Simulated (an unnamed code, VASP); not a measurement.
# Zr2HS4 in VASP and in the unnamed code

The input INCAR:

```
  ALGO = Normal
  DIPOL = 0.5 0.5 0.283
  EDIFF = 1E-6
  ENCUT = 400
  GGA = PE
  GGA_COMPAT = False
  IDIPOL = 3
  ISIF = 2
  ISMEAR = 0
  IVDW = 12
  LASPH = True
  LCHARG = False
  LDIPOL = True
  LREAL = False
  LWAVE = False
  NBANDS = 62
  NELM = 120
  NELMDL = -8
  PREC = Accurate
  SIGMA = 0.05
```

The input KPOINTS:

```
k-points
0
Gamma
  6 6 1
```

The input POSCAR:

```
Zr2HS4
1.0
    7.2976778227      0.0000000000      0.0000000000
   -3.6488389114      6.3199743831      0.0000000000
    0.0000000000      0.0000000000     20.9171506047
S Zr H
8 4 2
Direct
    0.3333333333      0.1666666667      0.1912306354
    0.3333333333      0.6666666667      0.1912306354
    0.8333333333      0.1666666667      0.1912306354
    0.8333333333      0.6666666667      0.1912306354
    0.1666666667      0.3333333333      0.3306927762
    0.1666666667      0.8333333333      0.3306927762
    0.6666666667      0.3333333333      0.3306927762
    0.6666666667      0.8333333333      0.3306927762
    0.0000000000      0.0000000000      0.2609617058
    0.0000000000      0.5000000000      0.2609617058
    0.5000000000      0.0000000000      0.2609617058
    0.5000000000      0.5000000000      0.2609617058
    0.3869988249      0.7739976498      0.4134000260
    0.4463345084      0.8926690169      0.4134000260
```

Input for the unnamed code:

```yaml
crystal:
  lattice:
    - [7.2976778227, 0.0, 0.0]
    - [-3.6488389114, 6.3199743831, 0.0]
    - [0.0, 0.0, 20.9171506047]
  atoms:
    - { symbol: S, position: [0.3333333333, 0.1666666667, 0.1912306354] }
    - { symbol: S, position: [0.3333333333, 0.6666666667, 0.1912306354] }
    - { symbol: S, position: [0.8333333333, 0.1666666667, 0.1912306354] }
    - { symbol: S, position: [0.8333333333, 0.6666666667, 0.1912306354] }
    - { symbol: Zr, position: [0.0, 0.0, 0.2609617058] }
    - { symbol: Zr, position: [0.0, 0.5, 0.2609617058] }
    - { symbol: Zr, position: [0.5, 0.0, 0.2609617058] }
    - { symbol: Zr, position: [0.5, 0.5, 0.2609617058] }
    - { symbol: S, position: [0.1666666667, 0.3333333333, 0.3306927762] }
    - { symbol: S, position: [0.1666666667, 0.8333333333, 0.3306927762] }
    - { symbol: S, position: [0.6666666667, 0.3333333333, 0.3306927762] }
    - { symbol: S, position: [0.6666666667, 0.8333333333, 0.3306927762] }
    - { symbol: H, position: [0.3869988249, 0.7739976498, 0.413400026] }
    - { symbol: H, position: [0.4463345084, 0.8926690169, 0.413400026] }
basis:
  ecutwfc: 420
kpoints:
  mp_grid: { grid: [6, 6, 1] }
hamiltonian:
  xc: pbe
  pseudopotentials: { kind: paw, paw: { folder: soft_1 } }
  dispersion: d3bj
scf:
  occupations: { method: gaussian, width: 0.05 }
output:
  forces: true
  eigenvalues: true
efield:
  axis: 3
  dipole_correction: true
  ramp_width: 0.04
```

Alike in both runs: task single point; functional PBE; dispersion D3(BJ); k mesh 6 × 6 × 1; occupations gaussian, width 0.05 eV; no spin polarisation.

```csv
,VASP,unnamed code
version,VASP 6.6.1,unnamed code
potentials or method,"VASP PAW PBE potentials, release 64 (S, Zr_sv, H)","scalar-relativistic, plane waves, PAW"
plane-wave cutoff (eV),400,420
valence electrons in the cell,98,98
```

|  | VASP | unnamed code | unnamed code less VASP |
| --- | --- | --- | --- |
| gap on the k mesh at the Fermi level (eV) | 1.10 | 1.10 | +0.003 |
| least direct gap on the mesh (eV) | 1.10 | 1.10 | +0.003 |
| rms of the force components (eV/Å) | 0.165 | 0.165 | +0.0005 |

Time and hardware:

- unnamed code: 86 s of wall time on 2 threads of an Arm Neoverse N1, started by `dft run input.yaml --threads 2 --pin off --max-ram 6144MiB --backend cpu --events-out ev --progress --plain --runs-dir out`.

Each run was timed once on a shared host, so it is rough. A time includes anything else that the run computed. The unnamed code was a development build. These times show the scale of the cost.
